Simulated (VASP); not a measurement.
Al16Zn7O32 (a cell with a defect), 55 atoms in the cell. The cell holds a defect, 55 atoms: a = 8.091 Å, b = 8.091 Å, c = 8.091 Å, α = 90.00°, β = 90.00°, γ = 90.00°. 

```yaml
Program: VASP 6.6.1
Task: single point
Functional: PBEsol
Potentials_or_basis: VASP PAW PBE potentials, release 64 (Al, O, Zn)
Cutoff: 520 eV
k_mesh: 1 × 1 × 1, shifted
Occupations: fermi-dirac, width 0.05 eV
Spin: no spin polarisation
Dipole_correction: no
Charge: -2
Further_INCAR_settings: LREAL = Auto; ALGO = Normal; EDIFF = 1e-06; NBANDS = 195; ISYM = 0; NELECT = 326.0
```

Potentials or basis: VASP PAW PBE potentials, release 64 (Al, O, Zn).

Command:

```console
$ cat potpaw_PBE.64/Al/POTCAR potpaw_PBE.64/O/POTCAR potpaw_PBE.64/Zn/POTCAR > POTCAR
$ mpirun -np 1 vasp_std > vasp.out
```

Hardware: 1 thread of Oxide Virtual Turin-like Processor, on a shared host.

Q: How long does it take, and how much memory?

A: It took 24 min on 1 thread of Oxide Virtual Turin-like Processor, on a shared host, peak memory 0.61 GiB. Counts: scf iterations 20, k points 4.
